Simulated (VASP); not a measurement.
Here is a VASP 6.6.1 calculation.

Contents of INCAR:

```
SYSTEM = Ir
  ALGO = Normal
  EDIFF = 1E-7
  EDIFFG = -0.01
  ENCUT = 500
  GGA_COMPAT = .False.
  IBRION = 2
  ISIF = 3
  ISMEAR = 1
  LASPH = .True.
  LCHARG = .False.
  LREAL = .False.
  LWAVE = .False.
  NELM = 120
  NELMIN = 4
  NSW = 50
  PREC = Accurate
  SIGMA = 0.05
```

Contents of KPOINTS:

```
k-points
0
Gamma
  17 17 17
  0 0 0
```

File POSCAR:

```
Ir
1.0
    2.4900000000      0.0000000000      0.0000000000
    0.0000000000      2.4900000000      0.0000000000
    0.0000000000      0.0000000000      2.4900000000
Ir
1
Direct
    0.0000000000      0.0000000000      0.0000000000
```

Potentials or basis: VASP PAW LDA potentials, release 64 (Ir).

Command:

```bash
$ cat potpaw_LDA.64/Ir/POTCAR > POTCAR
$ mpirun -np 1 vasp_std > vasp.out
```

Task: What does it give for the space group after relaxing (to 0.1 Å)?

Result: Pm-3m (No. 221).

Task: Predict the band gap on the k mesh.

Result: Zero (an odd number of electrons rules out a gap without spin polarisation).

Final structure:
```xyz
1
Lattice="2.5301 0.0000 0.0000 0.0000 2.5301 0.0000 0.0000 0.0000 2.5301" Properties=species:S:1:pos:R:3 pbc="T T T"
Ir    0.0000    0.0000    0.0000
```

Caveat: spin-orbit coupling is left out, which moves the levels of the heavy elements.

Timing: the LDA cell relaxation behind this took 34 s of wall time on one MPI rank of Intel Xeon 8481C. The host was shared with other jobs.
